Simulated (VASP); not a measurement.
# Mg3Sn2N2 (P-3m1) in VASP: notebook

The runs below take Mg3Sn2N2 through relaxation of cell and atoms, with PBE.

Program: VASP 6.6.1. These are calculated values, not measurements. Logs are shortened: lines on timing, memory, paths and dates and some standing lists are left out, and cuts for length are marked.

### Step 1. The cell of the first run

Symmetry: P-3m1, No. 164, trigonal system. The conventional cell has a = 3.400 Å, b = 3.400 Å, c = 12.170 Å, α = 90.00°, β = 90.00°, γ = 120.00°. Mg (site symmetry -3m) has 6 N at 2.28 Å and 6 Mg at 3.06 Å within 3.1 Å. Within 3.6 Å of Mg (site symmetry 3m) lie 4 N at 2.30 to 3.50 Å and 9 Mg at 3.06 to 3.40 Å and 3 Sn at 3.20 Å. Sn (site symmetry 3m) has 9 Sn at 3.11 to 3.40 Å and 3 Mg at 3.20 Å and 1 N at 3.72 Å within 4.1 Å. N (site symmetry 3m) has 6 Mg at 2.28 to 2.30 Å and 3 N at 3.03 Å within 3.1 Å.

### Step 2. Relaxation of cell and atoms, PBE

INCAR reads:

```
SYSTEM = Mg3Sn2N2
ALGO = Normal
EDIFF = 1E-7
EDIFFG = -0.08
ENCUT = 840
GGA = PE
GGA_COMPAT = .FALSE.
IBRION = 2
ISIF = 3
ISMEAR = 0
LASPH = .TRUE.
LCHARG = .FALSE.
LREAL = .FALSE.
LWAVE = .FALSE.
NELM = 120
NELMIN = 4
NSW = 36
PREC = Accurate
SIGMA = 0.2
```

KPOINTS reads:

```
k-points
0
G
  5 5 2
  0 0 0
```

POSCAR reads:

```
Mg3Sn2N2
1.0
    3.4000000000      0.0000000000      0.0000000000
   -1.7000000000      2.9444863700      0.0000000000
    0.0000000000      0.0000000000     12.1700000000
Mg Sn N
3 2 2
Direct
    0.0000000000      0.0000000000      0.0000000000
    0.6666666700      0.3333333300      0.1930000000
    0.3333333300      0.6666666700      0.8070000000
    0.3333333300      0.6666666700      0.4010000000
    0.6666666700      0.3333333300      0.5990000000
    0.3333333300      0.6666666700      0.0950000000
    0.6666666700      0.3333333300      0.9050000000
```

Potentials or basis: VASP PAW PBE potentials, release 64 (Mg_sv, Sn_d, N).

Command:

```bash
cat potpaw_PBE.64/Mg_sv/POTCAR potpaw_PBE.64/Sn_d/POTCAR potpaw_PBE.64/N/POTCAR > POTCAR
mpirun -np 1 vasp_std > vasp.out
```

OUTCAR:

```text
SYSTEM = Mg3Sn2N2
   EDIFF = 1E-7
   EDIFFG = -0.08
   ENCUT = 840
   GGA = PE
   IBRION = 2
   ISIF = 3
   ISMEAR = 0
   LASPH = .TRUE.
   LREAL = .FALSE.
   NELM = 120
   NELMIN = 4
   NSW = 36
   PREC = Accurate

 ion  position               nearest neighbor table
   1  0.000  0.000  0.000-
   2  0.667  0.333  0.193-
   3  0.333  0.667  0.807-
   4  0.333  0.667  0.401-   5 3.11   5 3.11   5 3.11
   5  0.667  0.333  0.599-   4 3.11   4 3.11   4 3.11
   6  0.333  0.667  0.095-
   7  0.667  0.333  0.905-

  LATTYP: Found a hexagonal cell.
 ALAT       =     3.4000000000
 C/A-ratio  =     3.5794117647

  Lattice vectors:

 A1 = (   3.4000000000,   0.0000000000,   0.0000000000)
 A2 = (  -1.7000000000,   2.9444863700,   0.0000000000)
 A3 = (   0.0000000000,   0.0000000000,  12.1700000000)

Analysis of symmetry for initial positions (statically):
=====================================================================
 Subroutine PRICEL returns:
 Original cell was already a primitive cell.

 Routine SETGRP: Setting up the symmetry group for a
 hexagonal supercell.

 Subroutine GETGRP returns: Found 12 space group operations
 (whereof 12 operations were pure point group operations)
 out of a pool of 24 trial point group operations.

The static configuration has the point symmetry D_3d.

Analysis of symmetry for dynamics (positions and initial velocities):
=====================================================================
 Subroutine PRICEL returns:
 Original cell was already a primitive cell.

 Routine SETGRP: Setting up the symmetry group for a
 hexagonal supercell.

 Subroutine GETGRP returns: Found 12 space group operations
 (whereof 12 operations were pure point group operations)
 out of a pool of 24 trial point group operations.

The dynamic configuration has the point symmetry D_3d.

 Subroutine INISYM returns: Found 12 space group operations
 (whereof 12 operations are pure point group operations),
 and found     1 'primitive' translations

----------------------------------------------------------------------------------------

                                     Primitive cell

  volume of cell :     121.8370

  direct lattice vectors                    reciprocal lattice vectors
     3.400000000  0.000000000  0.000000000     0.294117647  0.169808903  0.000000000
    -1.700000000  2.944486370  0.000000000     0.000000000  0.339617806  0.000000000
     0.000000000  0.000000000 12.170000000     0.000000000  0.000000000  0.082169269

  length of vectors
     3.400000000  3.399999998 12.170000000     0.339617805  0.339617806  0.082169269

  position of ions in fractional coordinates (direct lattice)
     0.000000000  0.000000000  0.000000000
     0.666666670  0.333333330  0.193000000
     0.333333330  0.666666670  0.807000000
     0.333333330  0.666666670  0.401000000
     0.666666670  0.333333330  0.599000000
     0.333333330  0.666666670  0.095000000
     0.666666670  0.333333330  0.905000000

  ion indices of the primitive-cell ions
   primitive index   ion index
                 1           1
                 2           2
                 3           3
                 4           4
                 5           5
                 6           6
                 7           7

----------------------------------------------------------------------------------------

 KPOINTS: k-points

Automatic generation of k-mesh.
 Grid dimensions read from file:
 generate k-points for:    5    5    2

 Generating k-lattice:

  Cartesian coordinates                     Fractional coordinates (reciprocal lattice)
     0.058823529  0.033961781  0.000000000     0.200000000  0.000000000  0.000000000
     0.000000000  0.067923561  0.000000000     0.000000000  0.200000000  0.000000000
     0.000000000  0.000000000  0.041084634     0.000000000  0.000000000  0.500000000

  Length of vectors
     0.067923561  0.067923561  0.041084634

  Shift w.r.t. Gamma in fractional coordinates (k-lattice)
     0.000000000  0.000000000  0.000000000

 Subroutine IBZKPT returns following result:
 ===========================================

 Found     10 irreducible k-points:

 Following reciprocal coordinates:
            Coordinates               Weight
  0.000000  0.000000  0.000000      1.000000
  0.200000  0.000000  0.000000      6.000000
  0.400000  0.000000  0.000000      6.000000
  0.200000  0.200000  0.000000      6.000000
  0.400000  0.200000  0.000000      6.000000
  0.000000  0.000000  0.500000      1.000000
  0.200000  0.000000  0.500000      6.000000
  0.400000  0.000000  0.500000      6.000000
  0.200000  0.200000  0.500000      6.000000
  0.400000  0.200000  0.500000      6.000000
   k-points           NKPTS =     10   k-points in BZ     NKDIM =     10   number of bands    NBANDS=     40
   number of dos      NEDOS =    301   number of ions     NIONS =      7
   total plane-waves  NPLWV = 122880
   dimension x,y,z NGX =    32 NGY =   32 NGZ =  120
   dimension x,y,z NGXF=    64 NGYF=   64 NGZF=  240
   ions per type =               3   2   2
   NGX,Y,Z   is equivalent  to a cutoff of  15.65, 15.65, 16.39 a.u.
   NGXF,Y,Z  is equivalent  to a cutoff of  31.29, 31.29, 32.78 a.u.
 SYSTEM =  Mg3Sn2N2
   PREC   = accura    normal or accurate (medium, high low for compatibility)
   ISTART =      0    job   : 0-new  1-cont  2-samecut
   ICHARG =      2    charge: 1-file 2-atom 10-const
   ISPIN  =      1    spin polarized calculation?
   LNONCOLLINEAR =      F non collinear calculations
   LSORBIT =      F    spin-orbit coupling
   LASPH  =      T    aspherical Exc in radial PAW
   ENCUT  =  840.0 eV  61.74 Ry    7.86 a.u.   8.03  8.03 28.76*2*pi/ulx,y,z
   NELM   =    120;   NELMIN=  4; NELMDL= -5     # of ELM steps
   EDIFF  = 0.1E-06   stopping-criterion for ELM
   LREAL  =      F    real-space projection
   EDIFFG = -.8E-01   stopping-criterion for IOM
   NSW    =     36    number of steps for IOM
   IBRION =      2    ionic relax: 0-MD 1-quasi-New 2-CG
   NFREE  =      1    steps in history (QN), initial steepest desc. (CG)
   ISIF   =      3    stress and relaxation
   ISYM   =      2    0-nonsym 1-usesym 2-fastsym
   POTIM  = 0.5000    time-step for ionic-motion
   TEBEG  =    0.0;   TEEND  =   0.0 temperature during run
   PSTRESS=    0.0 pullay stress
   NELECT =      68.0000    total number of electrons
   NUPDOWN=      -1.0000    fix difference up-down
   EMIN   =  10.00;   EMAX   =-10.00  energy-range for DOS
   EFERMI =   0.00;   METHOD = LEGACY
   ISMEAR =     0;   SIGMA  =   0.20  broadening in eV -4-tet -1-fermi 0-gaus
   EFERMI_NEDOS =   21; number of points for ismear=-14 and -15
   IALGO  =     38    algorithm
   IMIX   =      4    mixing-type and parameters
     AMIX     =   0.40;   BMIX     =  1.00
     AMIX_MAG =   1.60;   BMIX_MAG =  1.00
  volume/ion in A,a.u.               =      17.41       117.46
  Fermi-wavevector in a.u.,A,eV,Ry     =   1.347881  2.547125 24.718825  1.816782
  Thomas-Fermi vector in A             =   2.475595
   LORBIT       =      0    0 simple, 1 ext, 2 COOP (PROOUT), +10 PAW based schemes
   GGA     = PE    functional components
   LHFCALC =     F    Hartree Fock is set to
   AEXX    =    0.0000 exact exchange contribution
   IVDW    =     0    specifies the selected vdW correction
   LEPSILON=     F    determine dielectric tensor
   LRPA    =     F    only Hartree local field effects (RPA)
 conjugate gradient relaxation of ions
 non-spin polarized calculation
 Gauss-broadening in eV      SIGMA  =   0.20
  energy-cutoff  :      840.00
  volume of cell :      121.84
 maximum number of plane-waves:      6758
   NGX = 17   NGY = 17   NGZ = 57

--------------------------------------- Ionic step        1  -------------------------------------------

 number of electron      68.0000006 magnetization

 Free energy of the ion-electron system (eV)
  ---------------------------------------------------
  ext. energy  EPLUGINS =         0.00000000
  ---------------------------------------------------
  free energy    TOTEN  =       -30.36582547 eV

  energy without entropy =      -30.28802720  energy(sigma->0) =      -30.32692633

------------------------ aborting loop because EDIFF is reached ----------------------------------------

  FORCE on cell =-STRESS in cart. coord.  units (eV):
  Direction    XX          YY          ZZ          XY          YZ          ZX
  --------------------------------------------------------------------------------------
  -------------------------------------------------------------------------------------
  Total       -3.9206779     -3.9206779     -2.0893850      0.0000000     -0.0000000     -0.0000000
  in kB      -51.5576011    -51.5576010    -27.4757782      0.0000000     -0.0000000     -0.0000000
  external PRESSURE =     -43.5303268 kB  Pullay stress =       0.0000000 kB
[... 104 lines left out ...]
  FREE ENERGIE OF THE ION-ELECTRON SYSTEM (eV)
  ---------------------------------------------------
  free  energy   TOTEN  =       -31.1928703687 eV

  energy  without entropy=      -31.1184676718  energy(sigma->0) =      -31.15566902

[... ionic steps 4 to 7 ...]

--------------------------------------- Ionic step        8  -------------------------------------------

 number of electron      67.9999993 magnetization

------------------------ aborting loop because EDIFF is reached ----------------------------------------

  FORCE on cell =-STRESS in cart. coord.  units (eV):
  Direction    XX          YY          ZZ          XY          YZ          ZX
  --------------------------------------------------------------------------------------
  -------------------------------------------------------------------------------------
  Total       -0.1047770     -0.1047770     -0.0683816      0.0000000      0.0000000     -0.0000000
  in kB       -1.4220227     -1.4220227     -0.9280683      0.0000000      0.0000000     -0.0000000
  external PRESSURE =      -1.2573713 kB  Pullay stress =       0.0000000 kB
[... 67 lines left out ...]
  energy  without entropy=      -31.4058212570  energy(sigma->0) =      -31.43307033

--------------------------------------- Ionic step       10  -------------------------------------------

 number of electron      68.0000008 magnetization

 Free energy of the ion-electron system (eV)
  ---------------------------------------------------
  ext. energy  EPLUGINS =         0.00000000
  ---------------------------------------------------
  free energy    TOTEN  =       -31.46369959 eV

  energy without entropy =      -31.40822481  energy(sigma->0) =      -31.43596220

 E-fermi :   5.2757     XC(G=0): -10.2680

 val. band max:        5.2455171115   @ k =   0.2000   0.2000   0.0000
 cond. band min:       5.3825390897   @ k =   0.4000   0.0000   0.0000
 fundamental gap:      0.1370219782
 Fermi energy:         5.2756743310

 k-point     1 :       0.0000    0.0000    0.0000
  band No.  band energies     occupation
      1     -68.8274      2.00000
      2     -68.7444      2.00000
      3     -68.7440      2.00000
      4     -35.6274      2.00000
      5     -35.5865      2.00000
      6     -35.5737      2.00000
[... 453 lines left out ...]
  FREE ENERGIE OF THE ION-ELECTRON SYSTEM (eV)
  ---------------------------------------------------
  free  energy   TOTEN  =       -31.4636995851 eV

  energy  without entropy=      -31.4082248123  energy(sigma->0) =      -31.43596220

 reached required accuracy - stopping structural energy minimisation
```

Wall time 17 min (1 thread of Intel Xeon Platinum 8259CL at 2.50GHz (Skylake/Cascade Lake), shared host); peak memory 0.42 GiB.

Results:

```yaml
Free_energy: -31.4637 eV
Relaxed_volume: 16.84 Å³/atom
Relaxed_cell: a = 3.352 Å, b = 3.352 Å, c = 12.114 Å, α = 90.00°, β = 90.00°, γ = 120.00°
Space_group_after_relaxing_to_0.1_Å: P-3m1 (No. 164)
Energy_gained_by_relaxing: 156.8 meV/atom
Ionic_steps: 10
Pressure_after_relaxing: 0.1 GPa
Largest_force_after_relaxing: 0.049 eV/Å
Band_gap_on_the_k_mesh: zero (bands 34 and 35 overlap by 2.67 eV)
```

Forces on the atoms (eV/Å):
```
Mg   0.000  0.000  0.000
Mg   0.000  0.000 -0.049
Mg   0.000  0.000  0.049
Sn   0.000  0.000 -0.014
Sn   0.000  0.000  0.014
N    0.000  0.000  0.036
N    0.000  0.000 -0.036
```

The path:
| step | energy change (eV) | largest force (eV/Å) | pressure (GPa) | volume (Å³) |
| --- | --- | --- | --- | --- |
| 1 | 0.0000 | 2.0080 | -4.35 | 121.84 |
| 2 | -0.7318 | 1.2080 | 1.41 | 113.68 |
| 3 | -0.8270 | 0.5965 | 5.71 | 109.64 |
| 4 | -1.0635 | 0.2530 | 1.59 | 115.89 |
| 5 | -1.0667 | 0.3572 | 1.16 | 116.77 |
| 6 | -1.0835 | 0.2157 | -0.56 | 118.69 |
| 7 | -1.0837 | 0.1979 | -0.47 | 118.52 |
| 8 | -1.0908 | 0.1561 | -0.13 | 118.05 |
| 9 | -1.0945 | 0.0847 | 0.35 | 117.29 |
| 10 | -1.0979 | 0.0485 | 0.06 | 117.90 |

Final structure:
```
Mg Sn N
1.0
     3.35225    0.00000    0.00000
    -1.67612    2.90313    0.00000
     0.00000    0.00000   12.11447
Mg Sn N
3 2 2
Direct
  0.00000 0.00000 0.00000
  0.66667 0.33333 0.17094
  0.33333 0.66667 0.82906
  0.33333 0.66667 0.39390
  0.66667 0.33333 0.60610
  0.33333 0.66667 0.10992
  0.66667 0.33333 0.89008
```

Levels at points of the mesh, in eV from the Fermi level:
```csv
k point,band 31,band 32,band 33,band 34,band 35,band 36,band 37,band 38
"(0.00, 0.00, 0.00)",-0.49,-0.19,-0.19,1.96,3.36,5.22,6.31,6.31
"(0.00, 0.00, 0.50)",-0.35,-0.19,-0.19,0.75,4.50,4.78,6.31,6.31
```

Caveat: the k points lie up to 0.43 Å⁻¹ apart in the final cell, too coarse for converged energies and pressures of a metal; spin-orbit coupling is left out, which moves the levels of the heavy elements; the relaxation stopped at a loose force limit of 0.08 eV/Å, so its end isn't a converged minimum.

### Step 3. Relaxation of cell and atoms, PBE

INCAR reads:

```
PREC = Accurate
ENCUT = 600
EDIFF = 1E-6
ISMEAR = 0
SIGMA = 0.2
LREAL = F
LASPH = T
NELM = 100
ALGO = Normal
ISIF = 3
LWAVE = F
LCHARG = F
GGA = PE
IBRION = 2
NSW = 36
EDIFFG = -0.08
```

KPOINTS reads:

```
regular mesh
0
Gamma
  6 6 2
```

POSCAR reads:

```
Mg3Sn2N2
1.0
    3.3000000000      0.0000000000      0.0000000000
   -1.6500000000      2.8578838300      0.0000000000
    0.0000000000      0.0000000000     12.9200000000
Mg Sn N
3 2 2
Direct
    0.0000000000      0.0000000000      0.0000000000
    0.6666666700      0.3333333300      0.1860000000
    0.3333333300      0.6666666700      0.8140000000
    0.0000000000      0.0000000000      0.3900000000
    0.0000000000      0.0000000000      0.6100000000
    0.6666666700      0.3333333300      0.9100000000
    0.3333333300      0.6666666700      0.0900000000
```

Potentials or basis: VASP PAW PBE potentials, release 64 (Mg, Sn_d, N).

Command:

```bash
cat potpaw_PBE.64/Mg/POTCAR potpaw_PBE.64/Sn_d/POTCAR potpaw_PBE.64/N/POTCAR > POTCAR
mpirun -np 1 vasp_std > vasp.out
```

OUTCAR:

```text
PREC = Accurate
   ENCUT = 600
   EDIFF = 1E-6
   ISMEAR = 0
   LREAL = F
   LASPH = T
   NELM = 100
   ISIF = 3
   GGA = PE
   IBRION = 2
   NSW = 36
   EDIFFG = -0.08

 ion  position               nearest neighbor table
   1  0.000  0.000  0.000-   6 2.23   7 2.23   7 2.23   6 2.23   6 2.23   7 2.23   2 3.07   3 3.07
                             3 3.07   2 3.07   3 3.07   2 3.07
   2  0.667  0.333  0.186-   7 2.27   7 2.27   7 2.27   1 3.07   1 3.07   1 3.07   4 3.25   4 3.25
                             4 3.25
   3  0.333  0.667  0.814-   6 2.27   6 2.27   6 2.27   1 3.07   1 3.07   1 3.07   5 3.25   5 3.25
                             5 3.25
   4  0.000  0.000  0.390-   5 2.84   2 3.25   2 3.25   2 3.25
   5  0.000  0.000  0.610-   4 2.84   3 3.25   3 3.25   3 3.25
   6  0.667  0.333  0.910-   1 2.23   1 2.23   1 2.23   3 2.27   3 2.27   3 2.27
   7  0.333  0.667  0.090-   1 2.23   1 2.23   1 2.23   2 2.27   2 2.27   2 2.27

  LATTYP: Found a hexagonal cell.
 ALAT       =     3.3000000000
 C/A-ratio  =     3.9151515152

  Lattice vectors:
[... 473 lines left out ...]
 fundamental gap:      0.0778364406
 Fermi energy:         5.1045274058

 k-point     1 :       0.0000    0.0000    0.0000
  band No.  band energies     occupation
      1     -16.4722      2.00000
      2     -16.4396      2.00000
      3     -16.4396      2.00000
      4     -16.4317      2.00000
      5     -16.4317      2.00000
      6     -16.2992      2.00000
[... 435 lines left out ...]
--------------------------------------- Ionic step        9  -------------------------------------------

 number of electron      43.9999988 magnetization

 Free energy of the ion-electron system (eV)
  ---------------------------------------------------
  ext. energy  EPLUGINS =         0.00000000
  ---------------------------------------------------
  free energy    TOTEN  =       -31.52582653 eV

  energy without entropy =      -31.45800689  energy(sigma->0) =      -31.49191671

 E-fermi :   5.0094     XC(G=0):  -9.9585

 val. band max:        4.9626620372   @ k =   0.5000   0.0000   0.0000
 cond. band min:       5.0242291165   @ k =   0.1667   0.0000   0.5000
 fundamental gap:      0.0615670794
 Fermi energy:         5.0093813238

 k-point     1 :       0.0000    0.0000    0.0000
  band No.  band energies     occupation
      1     -16.5469      2.00000
      2     -16.5210      2.00000
      3     -16.5210      2.00000
      4     -16.5140      2.00000
      5     -16.5140      2.00000
      6     -16.3905      2.00000
[... 429 lines left out ...]
  FREE ENERGIE OF THE ION-ELECTRON SYSTEM (eV)
  ---------------------------------------------------
  free  energy   TOTEN  =       -31.5258265277 eV

  energy  without entropy=      -31.4580068942  energy(sigma->0) =      -31.49191671

 reached required accuracy - stopping structural energy minimisation
```

Run time: 3.8 min. Hardware: 1 thread of Intel Xeon 6975P-C (Granite Rapids), shared host; peak memory 0.32 GiB.

What came out:

* Free energy: -31.5258 eV
* Relaxed volume: 17.38 Å³/atom
* Relaxed cell: a = 3.259 Å, b = 3.259 Å, c = 13.225 Å, α = 90.00°, β = 90.00°, γ = 120.00°
* Space group after relaxing (to 0.1 Å): P-3m1 (No. 164)
* Energy gained by relaxing: 155.9 meV/atom
* Ionic steps: 9
* Pressure after relaxing: -0.2 GPa
* Largest force after relaxing: 0.022 eV/Å
* Band gap on the k mesh: zero (bands 22 and 23 overlap by 1.67 eV)

Forces on the atoms (eV/Å):
```
Mg   0.000  0.000  0.000
Mg   0.000  0.000 -0.002
Mg   0.000  0.000  0.002
Sn   0.000  0.000  0.022
Sn   0.000  0.000 -0.022
N    0.000  0.000  0.005
N    0.000  0.000 -0.005
```

Stress tensor (GPa, compression positive):
```
-0.32  0.00  0.00
 0.00 -0.32  0.00
 0.00  0.00 -0.08
```

Step by step:
| step | energy change (eV) | largest force (eV/Å) | pressure (GPa) | volume (Å³) |
| --- | --- | --- | --- | --- |
| 1 | 0.0000 | 2.2614 | -3.26 | 121.85 |
| 2 | -0.8135 | 1.1522 | 0.74 | 115.68 |
| 3 | -0.9354 | 0.4660 | 3.97 | 112.63 |
| 4 | -1.0512 | 0.3252 | 0.12 | 118.77 |
| 5 | -1.0524 | 0.3123 | -0.28 | 119.51 |
| 6 | -1.0666 | 0.1975 | -0.03 | 119.52 |
| 7 | -1.0736 | 0.1921 | 0.34 | 119.54 |
| 8 | -1.0849 | 0.1208 | 0.10 | 120.36 |
| 9 | -1.0913 | 0.0220 | -0.24 | 121.68 |

Final structure:
```cif
data_structure
_symmetry_space_group_name_H-M 'P 1'
_symmetry_Int_Tables_number 1
_cell_length_a 3.2594
_cell_length_b 3.2594
_cell_length_c 13.2247
_cell_angle_alpha 90.000
_cell_angle_beta 90.000
_cell_angle_gamma 120.000
_cell_volume 121.68
loop_
_atom_site_label
_atom_site_type_symbol
_atom_site_fract_x
_atom_site_fract_y
_atom_site_fract_z
_atom_site_occupancy
Mg1 Mg 0.00000 0.00000 0.00000 1
Mg2 Mg 0.66667 0.33333 0.16411 1
Mg3 Mg 0.33333 0.66667 0.83589 1
Sn1 Sn 0.00000 0.00000 0.38442 1
Sn2 Sn 0.00000 0.00000 0.61558 1
N1 N 0.66667 0.33333 0.89828 1
N2 N 0.33333 0.66667 0.10172 1
```

Caveat: the k points lie up to 0.37 Å⁻¹ apart in the final cell, too coarse for converged energies and pressures of a metal; spin-orbit coupling is left out, which moves the levels of the heavy elements.

The gap in the log of VASP goes by the Fermi energy; the results here count the filled bands.